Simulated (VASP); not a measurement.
Crystal: CdSnTe2.

```
Cd Sn Te
1.0
     2.24199    1.29441    7.10762
    -2.24199    1.29441    7.10762
     0.00000   -2.58882    7.10762
Cd Sn Te
1 1 2
Cartesian
  0.0000 0.0000 0.0000
  0.0000 0.0000 10.6614
  0.0000 0.0000 15.8983
  0.0000 0.0000 5.4246
```

```yaml
Program: VASP 6.6.1
Task: relaxation of cell and atoms
Functional: PBEsol
Dispersion: D3(BJ)
Potentials_or_basis: VASP PAW PBE potentials, release 64 (Cd, Sn_d, Te)
Cutoff: 500 eV
k_mesh: 6 × 6 × 6
Occupations: fermi-dirac, width 0.05 eV
Spin: no spin polarisation
```

At the start: pressure -4.7 GPa; volume 30.94 Å³/atom.

**Question.** Where does the relaxation end?

**Answer.** Over 3 steps the energy falls by 51.9 meV/atom and the volume is 27.76 Å³/atom (-10.3 %); space group R-3m (No. 166, to 0.1 Å) before and after.

Step by step:
| step | energy change (eV) | largest force (eV/Å) | pressure (GPa) | volume (Å³) |
| --- | --- | --- | --- | --- |
| 1 | 0.0000 | 0.0385 | -4.74 | 123.76 |
| 2 | -0.1930 | 0.0201 | 1.62 | 108.09 |
| 3 | -0.2078 | 0.0007 | 0.02 | 111.05 |

Final structure:
```
CELL_PARAMETERS angstrom
2.16105 1.24768 6.86417
-2.16105 1.24768 6.86417
0.00000 -2.49537 6.86417
ATOMIC_POSITIONS crystal
Cd 0.00000 0.00000 0.00000
Sn 0.50000 0.50000 0.50000
Te 0.74553 0.74553 0.74553
Te 0.25447 0.25447 0.25447
```

Caveat: the PAW data sets were made with another functional, which shifts forces and pressure a little.

Cost: the PBEsol+D3(BJ) cell relaxation behind this (4 atoms in its input) took 6.8 min of wall time on one MPI rank of Intel Xeon Platinum 8375C (Ice Lake). Launch command: `mpirun -np 1 vasp_std > vasp.out`. The host was shared with other jobs.
